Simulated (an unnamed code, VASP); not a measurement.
Ga2AsP: VASP beside the unnamed code

```
Ga P As
1.0
     3.95973    0.00000    0.00000
    -1.97986    3.42923    0.00000
     0.00000    0.00000    6.52716
Ga P As
2 1 1
Direct
  0.33333 0.66667 0.99274
  0.66667 0.33333 0.50750
  0.66667 0.33333 0.87428
  0.33333 0.66667 0.37348
```

Alike in both runs: task relaxation of cell and atoms; functional PBE; k mesh 12 × 12 × 4; occupations gaussian, width 0.02 eV; no spin polarisation.

```csv
,VASP,unnamed code
version,VASP 6.6.1,unnamed code
potentials or method,"VASP PAW PBE potentials, release 64 (Ga_d, P, As)","scalar-relativistic, plane waves, PAW"
plane-wave cutoff (eV),500,420
valence electrons in the cell,36,46
```

|  | VASP | unnamed code | unnamed code less VASP |
| --- | --- | --- | --- |
| gap on the k mesh at the Fermi level, each at its own relaxed structure (eV) | 0.70 | 0.71 | +0.018 |
| relaxed volume (Å³/atom) | 22.26 | 22.22 | -0.039 |
| relaxed length of the cell vector where the two differ most in proportion (Å) | 6.538 | 6.534 | -0.0041 |

VASP's potentials hold 36 valence electrons a cell and the unnamed code's 46, so a difference there can come from the potentials and not from the codes.

Cost of the runs:

|  | VASP | unnamed code |
| --- | --- | --- |
| wall time | not given | 61 s |
| run on | 1 core | 1 thread |
| processor | virtual AMD Turin | AMD EPYC 7R43 (Zen 3) |
| launch command | `mpirun -np 1 vasp_std > vasp.out` | `dft run input.yaml --threads 1 --pin off --max-ram 2560MiB --backend cpu --events-out ev --progress --plain --runs-dir out` |

Each run was timed once on a shared host, so it is rough. The unnamed code's time covers its whole relaxation, of 3 steps. The unnamed code was a development build. These times show the scale of the cost.
